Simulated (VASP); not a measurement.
A run of VASP 6.6.1 is set up as follows.

File INCAR:

```
SYSTEM = Ho2O
PREC = Accurate ; ENCUT = 600
EDIFF = 1E-7 ; ISMEAR = 0
SIGMA = 0.1 ; LREAL = .False.
LASPH = .True. ; NELM = 200
ALGO = Normal ; ISIF = 4
LWAVE = .False. ; LCHARG = .False.
GGA = PE ; IBRION = 2
NSW = 50 ; EDIFFG = -0.01
GGA_COMPAT = .False. ; NELMIN = 4
LMAXMIX = 6
```

Contents of KPOINTS:

```
regular mesh
0
Gamma
  8 8 4
  0 0 0
```

Contents of POSCAR:

```
Ho2O
1.0
    3.5919888688      0.0000000000      0.0000000000
    0.0000000000      3.5919888688      0.0000000000
    0.0000000000      0.0000000000     10.1391605599
Ho O
4 2
Direct
    0.5000000000      0.0000000000      0.1176268560
    0.5000000000      0.0000000000      0.6176268560
    0.0000000000      0.5000000000      0.3823731440
    0.0000000000      0.5000000000      0.8823731440
    0.0000000000      0.0000000000      0.5000000000
    0.5000000000      0.5000000000      0.0000000000
```

Potentials or basis: VASP PAW PBE potentials, release 64 (Ho_3, O), 4f in core.

Command:

```sh
$ cat potpaw_PBE.64/Ho_3/POTCAR potpaw_PBE.64/O/POTCAR > POTCAR
$ mpirun -np 1 vasp_std > vasp.out
```

Q: Estimate the band gap on the k mesh.

A: Zero (bands 24 and 25 overlap by 0.06 eV).

The path:
```tsv
step	energy change (eV)	largest force (eV/Å)	pressure (GPa)	volume (Å³)
1	0.0000	0.4037	8.55	130.82
2	-0.0195	0.0972	7.78	130.82
3	-0.0207	0.0066	7.57	130.82
4	-0.0207	0.0006	7.56	130.82
5	-0.0211	0.0023	7.52	130.82
6	-0.0217	0.0070	7.47	130.82
```

Caveat: spin-orbit coupling is left out, which moves the levels of the heavy elements; the 4f electrons are frozen in the core, so they carry no moment and show no levels; the run has no spin polarisation. With open d or f shells a metallic result of PBE can be an artefact of self-interaction; +U or a hybrid may open a gap.

Cost: the PBE cell relaxation behind this (6 atoms in its input) needed 10 min on one MPI rank of Intel Xeon 6975P-C (Granite Rapids). The host was shared, so the time is rough.
